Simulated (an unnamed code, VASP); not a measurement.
## One calculation of CsTlH4, two programs

```
Cs Tl H
1.0
     4.83575    0.00000    0.00000
     0.00000    4.83575    0.00000
     0.00000    0.00000    7.06000
Cs Tl H
1 1 4
Direct
  0.50000 0.50000 0.50000
  0.00000 0.00000 0.00000
  0.00000 0.00000 0.65407
  0.50000 0.00000 0.00000
  0.00000 0.50000 0.00000
  0.00000 0.00000 0.34593
```

Alike in both runs: task relaxation of cell and atoms; functional PBE; k mesh 4 × 4 × 4; occupations gaussian, width 0.1 eV; no spin polarisation.

|  | VASP | unnamed code |
| --- | --- | --- |
| version | VASP 6.6.1 | unnamed code |
| potentials or method | VASP PAW PBE potentials, release 64 (Cs_sv, Tl_d, H), cutoff 600 eV | scalar-relativistic, plane waves, PAW |
| valence electrons in the cell | 26 | 26 |

The unnamed code gave:

- gap on the k mesh at the Fermi level, each at its own relaxed structure (eV): none
- relaxed volume (Å³/atom): 17.34
- relaxed length of the cell vector where the two differ most in proportion (Å): 4.341

Problem. Which values does VASP return?

Solution. gap on the k mesh at the Fermi level, each at its own relaxed structure (eV): none; relaxed volume (Å³/atom): 17.20; relaxed length of the cell vector where the two differ most in proportion (Å): 4.324.

A gap of «none» marks a metal or a gap that the smearing closes.

Spin-orbit coupling is off throughout. Noted on VASP's run: the volume moved by over 15 %.

Cost of the runs:

- unnamed code: 22 s of wall time on 1 thread of an AMD EPYC 9R45 (Zen 5), started by `dft run input.yaml --threads 1 --pin off --max-ram 2048MiB --backend cpu --events-out ev --progress --plain --runs-dir out`.

Each time is that of a single run on a shared host, so it is rough. The unnamed code's time covers its whole relaxation, of 15 steps. The unnamed code was a development build. These times show the scale of the cost.
